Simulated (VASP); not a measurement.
**Si2Au: single point with PBE**

The system is Si2Au.

```xyz
3
Lattice="-2.4826 2.4826 2.4376 2.4826 -2.4826 2.4376 2.4826 2.4826 -2.4376" Properties=species:S:1:pos:R:3 pbc="T T T"
Si    0.0000    2.4826    0.0000
Si    2.4826    0.0000    0.0000
Au    0.0000    0.0000    0.0000
```

The cell was generated, and may not be a known phase.

```yaml
Program: VASP 6.6.1
Task: single point
Functional: PBE
Potentials_or_basis: VASP PAW PBE potentials, release 64 (Si, Au)
Cutoff: 500 eV
k_mesh: 7 × 7 × 7
Occupations: gaussian, width 0.2 eV
Spin: no spin polarisation
Dipole_correction: no
Further_INCAR_settings: ALGO = Normal; EDIFF = 1e-06; NBANDS = 16
```

```
Pressure               : -0.2 GPa
Band gap on the k mesh : zero (an odd number of electrons rules out a gap without spin polarisation)
```

Stress tensor (GPa, compression positive):
```
-0.14  0.00  0.00
 0.00 -0.14  0.00
 0.00  0.00 -0.40
```

Levels at points of the mesh, in eV from the Fermi level:
| k point | band 6 | band 7 | band 8 | band 9 | band 10 | band 11 | band 12 | band 13 |
| --- | --- | --- | --- | --- | --- | --- | --- | --- |
| (0.00, 0.00, 0.00) | -4.50 | -3.09 | -0.48 | -0.48 | 0.15 | 1.00 | 1.00 | 1.32 |

Wall time 38 s on 1 thread of Intel(R) Xeon(R) Processor (Emerald Rapids), on a shared host, peak memory 0.19 GiB.

Caveat: spin-orbit coupling is left out, which moves the levels of the heavy elements; an odd number of electrons without spin polarisation forces a metal; a magnetic or distorted state may lie lower.
